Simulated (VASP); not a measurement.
Input of a VASP 6.6.1 run:

Contents of INCAR:

```
SYSTEM = Al2O3
PREC     = Accurate       ! precision mode
ENCUT    = 520            ! plane-wave cutoff, eV
EDIFF    = 1E-8           ! SCF threshold, eV
ISMEAR   = -1             ! smearing method
SIGMA    = 0.02           ! smearing width, eV
LREAL    = Auto         
LASPH    = .TRUE.         ! aspherical terms in the spheres
NELM     = 60             ! most SCF steps
ALGO     = Normal         ! electronic algorithm
ISIF     = 2              ! what is computed and relaxed
LWAVE    = .FALSE.        ! write WAVECAR
LCHARG   = .FALSE.        ! write CHGCAR
GGA      = PE             ! functional
LEFG     = .TRUE.       
NBANDS   = 64             ! bands
```

KPOINTS

```
regular mesh
0
G
  6 6 3
  0 0 0
```

The input POSCAR:

```
Al2O3
1.0
    4.7930512577      0.0000000000      0.0000000000
   -2.3965256288      4.1509041508      0.0000000000
    0.0000000000      0.0000000000      8.9666466600
Al O
8 12
Direct
    0.3333333333      0.6666666667      0.9628167200
    0.3333333333      0.6666666667      0.2500000000
    0.0000000000      0.0000000000      0.0000000000
    0.0000000000      0.0000000000      0.5000000000
    0.3333333333      0.6666666667      0.5371832800
    0.6666666667      0.3333333333      0.0371832800
    0.6666666667      0.3333333333      0.7500000000
    0.6666666667      0.3333333333      0.4628167200
    0.0318230633      0.6766458267      0.1119598200
    0.9681769367      0.6448227633      0.6119598200
    0.0318230633      0.3551772367      0.3880401800
    0.9681769367      0.3233541733      0.8880401800
    0.3233541733      0.3551772367      0.1119598200
    0.3551772367      0.3233541733      0.6119598200
    0.3233541733      0.9681769367      0.3880401800
    0.3551772367      0.0318230633      0.8880401800
    0.6448227633      0.6766458267      0.3880401800
    0.6766458267      0.6448227633      0.8880401800
    0.6448227633      0.9681769367      0.1119598200
    0.6766458267      0.0318230633      0.6119598200
```

Potentials or basis: VASP PAW PBE potentials, release 64 (Al, O).

The run is started by

```console
$ cat potpaw_PBE.64/Al/POTCAR potpaw_PBE.64/O/POTCAR > POTCAR
$ mpirun -np 1 vasp_std > vasp.out
```

(1) Predict the band gap on the k mesh.

(2) What does it give for the largest force?

(3) What does it give for the pressure?

Answers

(1) 5.90 eV.

(2) 0.257 eV/Å.

(3) 7.9 GPa.

Caveat: the cell stands under pressure; without QUAD_EFG the Cq values of the log hold for a quadrupole moment of 1 mb, not for the nuclei.

Time and hardware: the VASP run behind this (20 atoms in its input) took 3.8 min on one MPI rank of AMD EPYC 7R13 (Zen 3). The host was shared with other jobs.
